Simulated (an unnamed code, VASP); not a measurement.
**Two plane-wave programs on GaAs**

Contents of INCAR:

```
SYSTEM = GaAs
  ALGO = Normal
  EDIFF = 1E-6
  ENCUT = 500
  GGA = PE
  GGA_COMPAT = .FALSE.
  ISIF = 2
  ISMEAR = -1
  LASPH = .TRUE.
  LCHARG = .FALSE.
  LREAL = .FALSE.
  LWAVE = .FALSE.
  NBANDS = 16
  NELM = 120
  PREC = Accurate
  SIGMA = 0.02
```

File KPOINTS:

```
k-points
0
G
  8 8 8
  0 0 0
```

File POSCAR:

```
GaAs
1.0
   -0.0109545957      2.8221304990      2.8221304990
    2.8221304990     -0.0109545957      2.8221304990
    2.8221304990      2.8221304990     -0.0109545957
Ga As
1 1
Direct
   -0.0002598000     -0.0002598000     -0.0002598000
    0.2502598000      0.2502598000      0.2502598000
```

Input for the unnamed code:

```yaml
crystal:
  lattice:
    - [-0.0109545957, 2.822130499, 2.822130499]
    - [2.822130499, -0.0109545957, 2.822130499]
    - [2.822130499, 2.822130499, -0.0109545957]
  atoms:
    - { symbol: Ga, position: [-0.0002598, -0.0002598, -0.0002598] }
    - { symbol: As, position: [0.2502598, 0.2502598, 0.2502598] }
kpoints:
  mp_grid: { grid: [8, 8, 8] }
  band_path:
    path:
      - [0.0, 0.0, 0.0]
      - [-0.5, -0.5, 0.0]
      - [-0.375, -0.375, 0.25]
      - [-0.375, 0.0, 0.375]
      - [0.0, 0.0, 0.5]
      - [-0.5, -0.25, 0.25]
    npoints: 1
hamiltonian:
  xc: pbe
scf:
  occupations: { method: fermi_dirac, width: 0.02 }
  n_extra_bands: 4
output:
  forces: true
  stress: true
  eigenvalues: true
```

Change from the starting cell: shear_111 strain -0.6%.

Alike in both runs: task single point; functional PBE; k mesh 8 × 8 × 8; occupations fermi-dirac, width 0.02 eV; no spin polarisation.

|  | VASP | unnamed code |
| --- | --- | --- |
| version | VASP 6.6.1 | unnamed code |
| potentials or method | VASP PAW PBE potentials, release 64 (Ga_d, As) | plane waves, PAW |
| plane-wave cutoff (eV) | 500 | 420 |
| valence electrons in the cell | 18 | 28 |

```csv
,VASP,unnamed code,unnamed code less VASP
pressure (GPa),3.4,3.2,-0.17
"traceless stress, the component that is largest in VASP (GPa)",0.22,0.22,0.000
```

VASP's potentials hold 18 valence electrons a cell and the unnamed code's 28, so a difference there can come from the potentials and not from the codes.
